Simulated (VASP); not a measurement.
# LiNbO3 (R3c) in VASP: single point with PBE

Aim: the single point of LiNbO3 with PBE.

Everything below comes from runs of VASP 6.6.1. Logs are shortened: lines on timing, memory, paths and dates and some standing lists are left out, and cuts for length are marked.

### 1 The cell of the first run

The structure is trigonal, space group R3c (No. 161). The conventional cell has a = 5.137 Å, b = 5.137 Å, c = 13.885 Å, α = 90.00°, β = 90.00°, γ = 120.00°. Li (site symmetry 3) has 6 O at 2.05 to 2.24 Å within 2.7 Å. Within 2.5 Å of Nb (site symmetry 3) lie 6 O at 1.88 to 2.14 Å. O (site symmetry 1) has 2 Nb at 1.88 to 2.14 Å and 2 Li at 2.05 to 2.24 Å within 2.5 Å. Within 2.5 Å of O (site symmetry 1) lie 2 Nb at 1.88 to 2.14 Å and 2 Li at 2.05 to 2.24 Å. Within 2.5 Å of O (site symmetry 1) lie 2 Nb at 1.88 to 2.14 Å and 2 Li at 2.05 to 2.24 Å.

### 2 Single point, PBE

Contents of INCAR:

```
PREC = Accurate ; ENCUT = 520
EDIFF = 1E-7 ; ISMEAR = -1
SIGMA = 0.02 ; LREAL = Auto
LASPH = T ; NELM = 80
ALGO = Normal ; ISIF = 2
LWAVE = F ; LCHARG = F
GGA = PE ; NBANDS = 84
KPAR = 4
```

Contents of KPOINTS:

```
regular mesh
0
Gamma
  6 6 4
```

Contents of POSCAR:

```
LiNbO3
1.0
    5.1374171224      0.0001791563     -0.0008829437
    2.5684974662      4.8600687865      0.0051513760
    0.0014465006      2.7055843537      8.4769651063
Li Nb O
4 4 12
Direct
    0.4404640398      0.1190768564      0.1468185027
    0.9404640677      0.1190778828      0.6468188705
    0.1904637122      0.6190788770      0.3968223457
    0.6904631488      0.6190788163      0.8968222626
    0.0174497001      0.9651127268      0.0058166611
    0.5174497605      0.9651130671      0.5058164578
    0.7674503412      0.4651127499      0.2558128047
    0.2674501580      0.4651132121      0.7558126256
    0.7390335849      0.7759670912      0.3655501084
    0.7908164616      0.7759727428      0.0597256673
    0.3061863690      0.7759684491      0.1867430393
    0.1832074368      0.2759665001      0.3097224698
    0.6678364745      0.2759698514      0.4367418728
    0.2390325891      0.7759673486      0.8655496937
    0.7349944364      0.2759723614      0.1155475104
    0.2908165332      0.7759733700      0.5597254859
    0.8061862308      0.7759686072      0.6867429060
    0.6832069170      0.2759665297      0.8097219858
    0.1678359997      0.2759703005      0.9367413839
    0.2349945587      0.2759726796      0.6155473261
```

Potentials or basis: VASP PAW PBE potentials, release 64 (Li_sv, Nb_sv, O).

Started as:

```console
> cat potpaw_PBE.64/Li_sv/POTCAR potpaw_PBE.64/Nb_sv/POTCAR potpaw_PBE.64/O/POTCAR > POTCAR
> mpirun -np 4 vasp_std > vasp.out
```

OUTCAR:

```text
PREC = Accurate
   ENCUT = 520
   EDIFF = 1E-7
   ISMEAR = -1
   LREAL = Auto
   LASPH = T
   NELM = 80
   ISIF = 2
   GGA = PE

 ion  position               nearest neighbor table
   1  0.440  0.119  0.147-  15 2.05  12 2.05  19 2.05  10 2.24  11 2.24   9 2.24
   2  0.940  0.119  0.647-  20 2.05  18 2.05  13 2.05  16 2.24  17 2.24  14 2.24
   3  0.190  0.619  0.397-  11 2.05  16 2.05   9 2.05  20 2.24  13 2.24  12 2.24
   4  0.690  0.619  0.897-  17 2.05  10 2.05  14 2.05  15 2.24  19 2.24  18 2.24
   5  0.017  0.965  0.006-  11 1.88  14 1.88  10 1.88  19 2.14  15 2.14  18 2.14
   6  0.517  0.965  0.506-  17 1.88   9 1.88  16 1.88  13 2.14  20 2.14  12 2.14
   7  0.767  0.465  0.256-  12 1.88  15 1.88  13 1.88  10 2.14   9 2.14  11 2.14
   8  0.267  0.465  0.756-  18 1.88  20 1.88  19 1.88  16 2.14  14 2.14  17 2.14
   9  0.739  0.776  0.366-   6 1.88   3 2.05   7 2.14   1 2.24
  10  0.791  0.776  0.060-   5 1.88   4 2.05   7 2.14   1 2.24
  11  0.306  0.776  0.187-   5 1.88   3 2.05   7 2.14   1 2.24
  12  0.183  0.276  0.310-   7 1.88   1 2.05   6 2.14   3 2.24
  13  0.668  0.276  0.437-   7 1.88   2 2.05   6 2.14   3 2.24
  14  0.239  0.776  0.866-   5 1.88   4 2.05   8 2.14   2 2.24
  15  0.735  0.276  0.116-   7 1.88   1 2.05   5 2.14   4 2.24
  16  0.291  0.776  0.560-   6 1.88   3 2.05   8 2.14   2 2.24
  17  0.806  0.776  0.687-   6 1.88   4 2.05   8 2.14   2 2.24
  18  0.683  0.276  0.810-   8 1.88   2 2.05   5 2.14   4 2.24
  19  0.168  0.276  0.937-   8 1.88   1 2.05   5 2.14   4 2.24
  20  0.235  0.276  0.616-   8 1.88   2 2.05   6 2.14   3 2.24

  LATTYP: Found a base centered monoclinic cell.
 ALAT       =     9.7199648621
 B/A-ratio  =     0.5285427750
 C/A-ratio  =     1.5481555026
 COS(beta)  =    -0.8263748336

  Lattice vectors:

 A1 = (  -2.5684974662,  -4.8600687865,  -0.0051513760)
 A2 = (   2.5689196562,  -4.8598896302,  -0.0060343197)
 A3 = (   0.0010243106,  12.4255427704,   8.4881508020)

Analysis of symmetry for initial positions (statically):
=====================================================================
 Subroutine PRICEL returns following result:

  LATTYP: Found a trigonal (rhomboedric) cell.
 ALAT       =     5.4970626328
 COS(alpha) =     0.5632802826

  Lattice vectors:

 A1 = (   0.0009342014,  -3.5071880266,   4.2328865875)
 A2 = (  -2.5684974662,  -4.8600687865,  -0.0051513760)
 A3 = (   2.5689193685,  -4.8598916204,  -0.0060405553)

   2 primitive cells build up your supercell.

 Routine SETGRP: Setting up the symmetry group for a
 base centered monoclinic supercell.

 Subroutine GETGRP returns: Found  1 space group operations
 (whereof  1 operations were pure point group operations)
 out of a pool of  4 trial point group operations.

The static configuration has the point symmetry C_1 .

Analysis of symmetry for dynamics (positions and initial velocities):
=====================================================================
 Subroutine PRICEL returns following result:

  LATTYP: Found a trigonal (rhomboedric) cell.
 ALAT       =     5.4970626328
 COS(alpha) =     0.5632802826

  Lattice vectors:

 A1 = (   0.0009342014,  -3.5071880266,   4.2328865875)
 A2 = (  -2.5684974662,  -4.8600687865,  -0.0051513760)
 A3 = (   2.5689193685,  -4.8598916204,  -0.0060405553)

   2 primitive cells build up your supercell.

 Routine SETGRP: Setting up the symmetry group for a
 base centered monoclinic supercell.

 Subroutine GETGRP returns: Found  1 space group operations
 (whereof  1 operations were pure point group operations)
 out of a pool of  4 trial point group operations.

The dynamic configuration has the point symmetry C_1 .

 Subroutine INISYM returns: Found  1 space group operations
 (whereof  1 operations are pure point group operations),
 and found     2 'primitive' translations

----------------------------------------------------------------------------------------

                                     Primitive cell

  volume of cell :     105.7865

  direct lattice vectors                    reciprocal lattice vectors
     0.000934201 -3.507188027  4.232886587     0.000040860 -0.000271761  0.236020225
    -2.568497466 -4.860068787 -0.005151376    -0.194661542 -0.102791510 -0.085125668
     2.568919368 -4.859891620 -0.006040555     0.194639151 -0.102774529 -0.085197518

  length of vectors
     5.497062633  5.497042330  5.497083752     0.236020385  0.236020316  0.236020381

  position of ions in fractional coordinates (direct lattice)
     0.293637653  0.293640253  0.293645238
     0.793645541  0.793635226  0.793640417
     0.011633677  0.011620305  0.011632951
     0.511626738  0.511623497  0.511637015
     0.731099739  0.119450179  0.373482733
     0.119452498  0.373484502  0.731090257
     0.373486529  0.731101900  0.119443122
     0.619445209  0.231103448  0.873484842
     0.873483015  0.619452183  0.231094502
     0.231096102  0.873485110  0.619446426

  ion indices of the primitive-cell ions
   primitive index   ion index
                 1           1
                 2           4
                 3           6
                 4           7
                 5          14
                 6          10
                 7          11
                 8          12
                 9          19
                10          15

----------------------------------------------------------------------------------------

 KPOINTS: regular mesh

Automatic generation of k-mesh.
 Grid dimensions read from file:
 generate k-points for:    6    6    4

 Generating k-lattice:

  Cartesian coordinates                     Fractional coordinates (reciprocal lattice)
     0.032443262 -0.017151734  0.005468765     0.166666667 -0.000000000 -0.000000000
    -0.000003078  0.034306300 -0.010949506    -0.000000000  0.166666667 -0.000000000
     0.000005072 -0.000033951  0.029502522     0.000000000 -0.000000000  0.250000000

  Length of vectors
     0.037103296  0.036011303  0.029502542

  Shift w.r.t. Gamma in fractional coordinates (k-lattice)
     0.000000000  0.000000000  0.000000000

 Subroutine IBZKPT returns following result:
 ===========================================

 Found     76 irreducible k-points:

 Following reciprocal coordinates:
            Coordinates               Weight
  0.000000  0.000000  0.000000      1.000000
  0.166667  0.000000  0.000000      2.000000
  0.166667  0.166667 -0.000000      2.000000
  0.333333  0.000000  0.000000      2.000000
  0.333333  0.333333  0.000000      2.000000
  0.500000 -0.000000  0.000000      1.000000
[... 16 lines left out ...]
  0.166667  0.166667 -0.250000      2.000000
  0.333333 -0.000000  0.250000      2.000000
 [... further k-points ...]
   k-points           NKPTS =     76   k-points in BZ     NKDIM =     76   number of bands    NBANDS=     84
   number of dos      NEDOS =    301   number of ions     NIONS =     20
   total plane-waves  NPLWV = 117600
   dimension x,y,z NGX =    40 NGY =   42 NGZ =   70
   dimension x,y,z NGXF=    80 NGYF=   84 NGZF=  140
   ions per type =               4   4  12
   NGX,Y,Z   is equivalent  to a cutoff of  12.94, 12.70, 13.08 a.u.
   NGXF,Y,Z  is equivalent  to a cutoff of  25.89, 25.40, 26.16 a.u.
 SYSTEM =  unknown system
   PREC   = accura    normal or accurate (medium, high low for compatibility)
   ISTART =      0    job   : 0-new  1-cont  2-samecut
   ICHARG =      2    charge: 1-file 2-atom 10-const
   ISPIN  =      1    spin polarized calculation?
   LNONCOLLINEAR =      F non collinear calculations
   LSORBIT =      F    spin-orbit coupling
   LASPH  =      T    aspherical Exc in radial PAW
   ENCUT  =  520.0 eV  38.22 Ry    6.18 a.u.   9.55 10.22 16.54*2*pi/ulx,y,z
   NELM   =     80;   NELMIN=  2; NELMDL= -5     # of ELM steps
   EDIFF  = 0.1E-06   stopping-criterion for ELM
   LREAL  =      T    real-space projection
   EDIFFG = 0.1E-05   stopping-criterion for IOM
   NSW    =      0    number of steps for IOM
   IBRION =     -1    ionic relax: 0-MD 1-quasi-New 2-CG
   NFREE  =      0    steps in history (QN), initial steepest desc. (CG)
   ISIF   =      2    stress and relaxation
   ISYM   =      2    0-nonsym 1-usesym 2-fastsym
   POTIM  = 0.5000    time-step for ionic-motion
   TEBEG  =    0.0;   TEEND  =   0.0 temperature during run
   PSTRESS=    0.0 pullay stress
   NELECT =     136.0000    total number of electrons
   NUPDOWN=      -1.0000    fix difference up-down
   EMIN   =  10.00;   EMAX   =-10.00  energy-range for DOS
   EFERMI =   0.00;   METHOD = LEGACY
   ISMEAR =    -1;   SIGMA  =   0.02  broadening in eV -4-tet -1-fermi 0-gaus
   EFERMI_NEDOS =   21; number of points for ismear=-14 and -15
   IALGO  =     38    algorithm
   IMIX   =      4    mixing-type and parameters
     AMIX     =   0.40;   BMIX     =  1.00
     AMIX_MAG =   1.60;   BMIX_MAG =  1.00
  volume/ion in A,a.u.               =      10.58        71.39
  Fermi-wavevector in a.u.,A,eV,Ry     =   1.412866  2.669930 27.159834  1.996191
  Thomas-Fermi vector in A             =   2.534571
   LORBIT       =      0    0 simple, 1 ext, 2 COOP (PROOUT), +10 PAW based schemes
   GGA     = PE    functional components
   LHFCALC =     F    Hartree Fock is set to
   AEXX    =    0.0000 exact exchange contribution
   IVDW    =     0    specifies the selected vdW correction
   LEPSILON=     F    determine dielectric tensor
   LRPA    =     F    only Hartree local field effects (RPA)
 non-spin polarized calculation
  energy-cutoff  :      520.00
  volume of cell :      211.57
 maximum number of plane-waves:      5724
 NGX is ok and might be reduce to    40
   NGX = 19   NGY = 21   NGZ = 33

 number of electron     136.0000016 magnetization

 Free energy of the ion-electron system (eV)
  ---------------------------------------------------
  ext. energy  EPLUGINS =         0.00000000
  ---------------------------------------------------
  free energy    TOTEN  =      -160.01886482 eV

  energy without entropy =     -160.01886482  energy(sigma->0) =     -160.01886482

 E-fermi :   4.1030     XC(G=0): -10.8270

 val. band max:        3.5817448336   @ k =   0.0000   0.1667  -0.0000
 cond. band min:       7.1666325986   @ k =  -0.3333  -0.0000   0.2500
 fundamental gap:      3.5848877650
 Fermi energy:         4.1029780689

 k-point     1 :       0.0000    0.0000    0.0000
  band No.  band energies     occupation
      1     -50.5857      2.00000
      2     -50.5779      2.00000
      3     -50.5779      2.00000
      4     -50.5702      2.00000
      5     -38.9511      2.00000
      6     -38.9499      2.00000
[... 72 lines left out ...]
     79       8.7306      0.00000
     80       8.9005      0.00000

 k-point     2 :       0.1667    0.0000    0.0000
  band No.  band energies     occupation
      1     -50.5847      2.00000
      2     -50.5784      2.00000
      3     -50.5774      2.00000
      4     -50.5711      2.00000
      5     -38.9509      2.00000
      6     -38.9500      2.00000
[... 72 lines left out ...]
     79       8.8477      0.00000
     80       8.9322      0.00000
[... 1741 lines left out ...]
     79       8.8797      0.00000
     80       8.9608      0.00000

 k-point    24 :       0.3333   -0.0000    0.2500
  band No.  band energies     occupation
      1     -50.5820      2.00000
      2     -50.5796      2.00000
      3     -50.5762      2.00000
      4     -50.5738      2.00000
      5     -38.9506      2.00000
      6     -38.9502      2.00000
[... 72 lines left out ...]
     79       8.8146      0.00000
     80       8.9691      0.00000

 [... further k-points ...]

 [bands above 80 left out]

------------------------ aborting loop because EDIFF is reached ----------------------------------------

  FORCE on cell =-STRESS in cart. coord.  units (eV):
  Direction    XX          YY          ZZ          XY          YZ          ZX
  --------------------------------------------------------------------------------------
  -------------------------------------------------------------------------------------
  Total        5.2501194      5.0155757      5.2264377      0.0059079      0.0777448     -0.0021496
  in kB       39.7575542     37.9814261     39.5782199      0.0447385      0.5887375     -0.0162780
  external PRESSURE =      39.1057334 kB  Pullay stress =       0.0000000 kB

 VOLUME and BASIS-vectors are now :
 -----------------------------------------------------------------------------
  energy-cutoff  :      520.00
  volume of cell :      211.57
      direct lattice vectors                 reciprocal lattice vectors
     5.137417122  0.000179156 -0.000882944     0.194659570 -0.102910404  0.032812593
     2.568497466  4.860068787  0.005151376    -0.000018469  0.205837800 -0.065697039
     0.001446501  2.705584354  8.476965106     0.000020287 -0.000135805  0.118010088

 POSITION                                       TOTAL-FORCE (eV/Angst)
 -----------------------------------------------------------------------------------
      2.56891      0.97603      1.24480        -0.000787      0.006168     -0.001896
      5.13834      2.32892      5.48284        -0.000787      0.006168     -0.001896
      2.56917      4.08244      3.36687         0.000266      0.007125     -0.002988
      5.13860      5.43532      7.60491         0.000266      0.007125     -0.002988
      2.56854      4.70625      0.05426        -0.001730      0.100204     -0.032794
      5.13798      6.05914      4.29230        -0.001730      0.100204     -0.032794
[... 12 lines left out ...]
      1.57243      3.87570      7.94200        -0.019064     -0.001044      0.109405
      1.91699      3.00670      5.21919        -0.079851     -0.056791     -0.055244
 -----------------------------------------------------------------------------------
    total drift:                                0.006386     -0.001773     -0.009398

  FREE ENERGIE OF THE ION-ELECTRON SYSTEM (eV)
  ---------------------------------------------------
  free  energy   TOTEN  =      -160.0188648199 eV

  energy  without entropy=     -160.0188648199  energy(sigma->0) =     -160.01886482
```

It took 32 min on 4 MPI ranks of Oxide Virtual Turin-like, shared host; peak memory 0.87 GiB.

Results:

```yaml
Free_energy: -160.0189 eV
Largest_force: 0.116 eV/Å
Band_gap_on_the_k_mesh: 3.58 eV
```

Forces in eV/Å, atoms in the order of the input:
```
Li  -0.001  0.006 -0.002
Li  -0.001  0.006 -0.002
Li   0.000  0.007 -0.003
Li   0.000  0.007 -0.003
Nb  -0.002  0.100 -0.033
Nb  -0.002  0.100 -0.033
Nb  -0.001  0.101 -0.032
Nb  -0.001  0.101 -0.032
O    0.079 -0.058 -0.058
O   -0.101 -0.046 -0.018
O    0.021 -0.005  0.114
O    0.103 -0.047 -0.022
O   -0.019 -0.001  0.109
O    0.079 -0.058 -0.058
O   -0.080 -0.057 -0.055
O   -0.101 -0.046 -0.018
O    0.021 -0.005  0.114
O    0.103 -0.047 -0.022
O   -0.019 -0.001  0.109
O   -0.080 -0.057 -0.055
```

Levels at points of the mesh, in eV from the valence-band top:
```tsv
k point	band 64	band 65	band 66	band 67	band 68	band 69	band 70	band 71	band 72	band 73
(0.00, 0.00, 0.00)	-0.29	-0.20	-0.20	-0.01	-0.01	3.63	3.63	3.89	3.89	4.09
(0.50, 0.00, 0.00)	-0.53	-0.29	-0.29	-0.12	-0.12	3.60	3.60	4.05	4.05	4.62
(0.50, 0.50, 0.00)	-0.53	-0.29	-0.29	-0.12	-0.12	3.60	3.60	4.05	4.05	4.62
(0.00, 0.50, 0.00)	-0.31	-0.31	-0.31	-0.31	-0.21	3.71	4.14	4.61	4.63	4.65
(0.00, 0.00, 0.50)	-0.42	-0.22	-0.22	-0.08	-0.08	3.66	3.66	3.78	3.78	4.23
(0.50, 0.00, 0.50)	-0.29	-0.29	-0.21	-0.20	-0.20	3.71	3.89	3.89	4.14	4.61
(0.50, 0.50, 0.50)	-0.29	-0.29	-0.21	-0.20	-0.20	3.71	3.89	3.89	4.14	4.61
(0.00, 0.50, 0.50)	-0.48	-0.47	-0.47	-0.12	-0.12	4.07	4.07	4.40	4.40	4.65
```

Caveat: the cutoff is under 1.25 times the usual one of these potentials, so pressure, stress and relaxed cells hold a basis-set (Pulay) error. A k mesh can miss the band edges.
